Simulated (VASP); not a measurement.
Wanted: the native input for a VASP 6.6.1 run.

| Item | Value |
| --- | --- |
| Task | single point |
| Functional | revPBE |
| Dispersion | D3(BJ) |
| Potentials or basis | VASP PAW PBE potentials, release 64 (Ti_sv) |
| Cutoff | 550 eV |
| k mesh | 8 × 9 × 9 |
| Occupations | gaussian, width 0.1 eV |
| Spin | no spin polarisation |
| Hubbard terms | Ti d U = 8.0 eV |
| Dipole correction | no |
| Second try | not_converged |
| Further INCAR settings | ALGO = All; EDIFF = 1e-06; NBANDS = 12 |

The structure of Ti lies in POSCAR:

```
Ti
1.0
    0.0824134748      2.7886969249      2.0017086041
    2.6947550401      0.1337366970      1.9570023075
    2.8048142045      2.8492355819     -0.0046695751
Ti
1
Direct
   -0.0262580000      0.0218050000      0.0366920000
```

This cell differs from its parent crystal: the cell strained at random.

The input as run:

INCAR

```
SYSTEM = Ti
ALGO = All
EDIFF = 1E-6
ENCUT = 550
GGA = RE
GGA_COMPAT = .FALSE.
ISEARCH = 1
ISIF = 2
ISMEAR = 0
IVDW = 12
KPAR = 4
LASPH = .TRUE.
LCHARG = .FALSE.
LDAU = .TRUE.
LDAUJ = 0
LDAUL = 2
LDAUPRINT = 1
LDAUTYPE = 2
LDAUU = 8
LMAXMIX = 4
LREAL = .FALSE.
LWAVE = .FALSE.
NBANDS = 12
NELM = 300
PREC = Accurate
SIGMA = 0.1
```

KPOINTS

```
k-points
0
G
  8 9 9
  0 0 0
```

Potentials or basis: VASP PAW PBE potentials, release 64 (Ti_sv).

Launch:

```console
$ cat potpaw_PBE.64/Ti_sv/POTCAR > POTCAR
$ mpirun -np 4 vasp_std > vasp.out
```

It gave:

```yaml
Pressure: -8.4 GPa
Band_gap_on_the_k_mesh: zero (bands 6 and 7 overlap by 0.81 eV)
Dispersion_energy_per_atom: -0.650 eV
```

Caveat: the cell differs from its parent crystal (the cell strained at random); the cell stands under tension; the PAW data sets were made with another functional, which shifts forces and pressure a little; U without spin polarisation on a metal has little footing; the U is typed as a test and isn't derived for this compound.

Wall time 2.5 min on 4 MPI ranks on AMD EPYC 7R13 Processor (Zen 3), with other jobs on the host, peak memory 0.34 GiB a rank.
